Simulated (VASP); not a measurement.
A run of VASP 6.6.1 is set up as follows.

File INCAR:

```
SYSTEM = AgBr
PREC     = Accurate       ! precision mode
ENCUT    = 500            ! plane-wave cutoff, eV
EDIFF    = 1E-6           ! SCF threshold, eV
ISMEAR   = 0              ! smearing method
SIGMA    = 0.023          ! smearing width, eV
LREAL    = .FALSE.        ! projectors in reciprocal space
LASPH    = .TRUE.         ! aspherical terms in the spheres
NELM     = 120            ! most SCF steps
ALGO     = Normal         ! electronic algorithm
ISIF     = 2              ! what is computed and relaxed
LWAVE    = .FALSE.        ! write WAVECAR
LCHARG   = .FALSE.        ! write CHGCAR
GGA      = PE             ! functional
NBANDS   = 16             ! bands
GGA_COMPAT= .FALSE.
```

The input KPOINTS:

```
Automatic mesh
0
G
  8 8 8
  0 0 0
```

The input POSCAR:

```
AgBr
1.0
    0.0000000000      2.8701500000      2.8701500000
    2.8701500000      0.0000000000      2.8701500000
    2.8701500000      2.8701500000      0.0000000000
Ag Br
1 1
Direct
    0.0000000000      0.0000000000      0.0000000000
    0.5000000000      0.5000000000      0.5000000000
```

Potentials or basis: VASP PAW PBE potentials, release 64 (Ag, Br).

Command:

```bash
$ cat potpaw_PBE.64/Ag/POTCAR potpaw_PBE.64/Br/POTCAR > POTCAR
$ mpirun -np 1 vasp_std > vasp.out
```

**Question.** What does it give for the pressure?

**Answer.** 2.3 GPa.

**Question.** Predict the band gap on the k mesh.

**Answer.** 0.67 eV (least direct gap 2.61 eV).

Caveat: semilocal functionals underestimate gaps, and a narrow one can read as zero. Expect the measured gap to be larger: semilocal functionals such as PBE lack the derivative discontinuity.

Timing: the PBE single point behind this (2 atoms in its input) took 15 s (wall time) on one MPI rank of Intel Xeon Platinum 8375C (Ice Lake). The host was shared with other jobs, which can slow a run.
